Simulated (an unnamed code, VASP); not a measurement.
## One calculation of BaTiRh6, two programs

```
Ba Ti Rh
1.0
     0.00000    4.84800    4.84800
     4.84800    0.00000    4.84800
     4.84800    4.84800    0.00000
Ba Ti Rh
1 1 6
Cartesian
  0.0000 0.0000 0.0000
  4.8480 4.8480 4.8480
  4.8480 4.8480 2.5954
  4.8480 4.8480 7.1006
  2.5954 4.8480 4.8480
  7.1006 4.8480 4.8480
  4.8480 2.5954 4.8480
  4.8480 7.1006 4.8480
```

Alike in both runs: task single point; functional PBE; k mesh 8 × 8 × 8; occupations gaussian, width 0.1 eV; no spin polarisation.

|  | VASP | unnamed code |
| --- | --- | --- |
| version | VASP 6.6.1 | unnamed code |
| potentials or method | VASP PAW PBE potentials, release 64 (Ba_sv, Ti_sv, Rh_pv), cutoff 500 eV | scalar-relativistic, plane waves, PAW |
| valence electrons in the cell | 112 | 124 |

VASP gave:

| Property | Result |
| --- | --- |
| gap on the k mesh at the Fermi level (eV) | none |
| pressure (GPa) | 2.1 |
| rms of the force components (eV/Å) | 0.282 |

Task: Which values does the unnamed code return?

Result: gap on the k mesh at the Fermi level (eV): none; pressure (GPa): 0.0; rms of the force components (eV/Å): 0.003.

Atom by atom the forces differ by 0.279 eV/Å (rms over components). A gap of «none» marks a metal or a gap that the smearing closes. One of these differences is far larger than is usual between the two programs; its cause wasn't traced. VASP's potentials hold 112 valence electrons a cell and the unnamed code's 124, so a difference there can come from the potentials and not from the codes.

Neither program's run includes spin-orbit coupling.

Cost of the runs:

|  | VASP | unnamed code |
| --- | --- | --- |
| wall time | not given | 30 s |
| run on | 1 core | 1 thread |
| processor | AMD EPYC 9R45 (Zen 5) | virtual AMD Turin (Zen 5) |
| launch command | `mpirun -np 1 vasp_std > vasp.out` | `dft run input.yaml --threads 1 --pin off --max-ram 2560MiB --backend cpu --events-out ev --progress --plain --runs-dir out` |

Each time is that of a single run on a host shared with other jobs, which can slow it. A time includes anything else that the run computed. The unnamed code was a development build. These times show the scale of the cost.
